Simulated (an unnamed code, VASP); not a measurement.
# TiTe2 in VASP and in the unnamed code

INCAR

```
  PREC = Accurate
  ENCUT = 520
  EDIFF = 1E-6
  ISMEAR = 0
  SIGMA = 0.15
  LREAL = False
  LASPH = True
  NELM = 60
  ALGO = Normal
  ISIF = 2
  LWAVE = False
  LCHARG = False
  GGA = PE
  NBANDS = 19
```

KPOINTS

```
Automatic mesh
0
Gamma
  12 12 8
```

File POSCAR:

```
TiTe2
1.0
    3.8714259098      0.0000000000      0.0000000000
   -1.9357129549      3.3527531868      0.0000000000
    0.0000000000      0.0000000000      6.8229000000
Ti Te
1 2
Direct
    0.0000000000      0.0000000000      0.0000000000
    0.6666666667      0.3333333333      0.2628000000
    0.3333333333      0.6666666667      0.7372000000
```

Input for the unnamed code:

```yaml
crystal:
  lattice:
    - [3.8714259098, 0.0, 0.0]
    - [-1.9357129549, 3.3527531868, 0.0]
    - [0.0, 0.0, 6.8229]
  atoms:
    - { symbol: Ti, position: [0.0, 0.0, 0.0] }
    - { symbol: Te, position: [0.6666666667, 0.3333333333, 0.2628] }
    - { symbol: Te, position: [0.3333333333, 0.6666666667, 0.7372] }
basis:
  ecutwfc: 420
kpoints:
  mp_grid: { grid: [12, 12, 8] }
hamiltonian:
  xc: pbe
scf:
  occupations: { method: gaussian, width: 0.15 }
output:
  forces: true
  stress: true
  eigenvalues: true
```

Change from the starting cell: strain +0.025 along x and y, +0.050 along z, atoms carried along.

Alike in both runs: task single point; functional PBE; k mesh 12 × 12 × 8; occupations gaussian, width 0.15 eV; no spin polarisation.

|  | VASP | unnamed code |
| --- | --- | --- |
| version | VASP 6.6.1 | unnamed code |
| potentials or method | VASP PAW PBE potentials, release 64 (Ti_sv, Te) | scalar-relativistic, plane waves, PAW |
| plane-wave cutoff (eV) | 520 | 420 |
| valence electrons in the cell | 24 | 44 |

The unnamed code gave:

- gap on the k mesh at the Fermi level (eV): none
- pressure (GPa): -4.4
- traceless stress, the component that is largest in VASP (GPa): -0.48
- rms of the force components (eV/Å): 0.379

Estimate VASP's values.

gap on the k mesh at the Fermi level (eV): none; pressure (GPa): -4.4; traceless stress, the component that is largest in VASP (GPa): -0.47; rms of the force components (eV/Å): 0.373.

Atom by atom the forces differ by 0.005 eV/Å (rms over components). A gap of «none» marks a metal or a gap that the smearing closes. The functional is the same, so the differences come from potentials, cutoffs and numerics. VASP's potentials hold 24 valence electrons a cell and the unnamed code's 44, so a difference there can come from the potentials and not from the codes.

Neither program's run includes spin-orbit coupling.

How long it took:

- unnamed code: 12 s of wall time on 1 thread of an Arm Neoverse V2, started by `dft run input.yaml --threads 1 --pin off --max-ram 2560MiB --backend cpu --events-out ev --progress --plain --runs-dir out`.

Each run was timed once on a host shared with other jobs, which can slow it. A run may also have computed things that aren't shown. The unnamed code was a development build. These times show the scale of the cost.
